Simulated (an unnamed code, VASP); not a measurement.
## TiSiTe4 in VASP and in the unnamed code

```
CELL_PARAMETERS angstrom
4.88303 0.00000 0.00000
-2.44151 4.22883 0.00000
0.00000 0.00000 8.77539
ATOMIC_POSITIONS crystal
Ti 0.00000 0.00000 0.13650
Si 0.00000 0.00000 0.47748
Te 0.50000 0.00000 0.30580
Te 0.00000 0.50000 0.30580
Te 0.50000 0.50000 0.30580
Te 0.00000 0.00000 0.70762
```

Alike in both runs: task relaxation of cell and atoms; functional PBE; k mesh 6 × 6 × 2; occupations gaussian, width 0.1 eV; no spin polarisation.

|  | VASP | unnamed code |
| --- | --- | --- |
| version | VASP 6.6.1 | unnamed code |
| potentials or method | VASP PAW PBE potentials, release 64 (Ti_sv, Si, Te), cutoff 600 eV | scalar-relativistic, plane waves, PAW |
| valence electrons in the cell | 40 | 80 |

VASP gave:

- gap on the k mesh at the Fermi level, each at its own relaxed structure (eV): none
- relaxed volume (Å³/atom): 40.37
- relaxed cell length with the largest relative difference (Å): 7.464

Problem. Estimate the unnamed code's values.

Solution. gap on the k mesh at the Fermi level, each at its own relaxed structure (eV): none; relaxed volume (Å³/atom): 40.33; relaxed cell length with the largest relative difference (Å): 7.453.

A gap of «none» marks a metal or a gap that the smearing closes. VASP's potentials hold 40 valence electrons a cell and the unnamed code's 80, so a difference there can come from the potentials and not from the codes.

Neither program's run includes spin-orbit coupling. Noted on VASP's run: the volume moved by over 15 %.

Run times:

- unnamed code: 187 s of wall time on 1 thread of an Arm Neoverse V2, started by `dft run input.yaml --threads 1 --pin off --max-ram 2560MiB --backend cpu --events-out ev --progress --plain --runs-dir out`.

Each time is that of a single run on a host shared with other jobs, which can slow it. The unnamed code's time covers its whole relaxation, of 15 steps. The unnamed code was a development build.
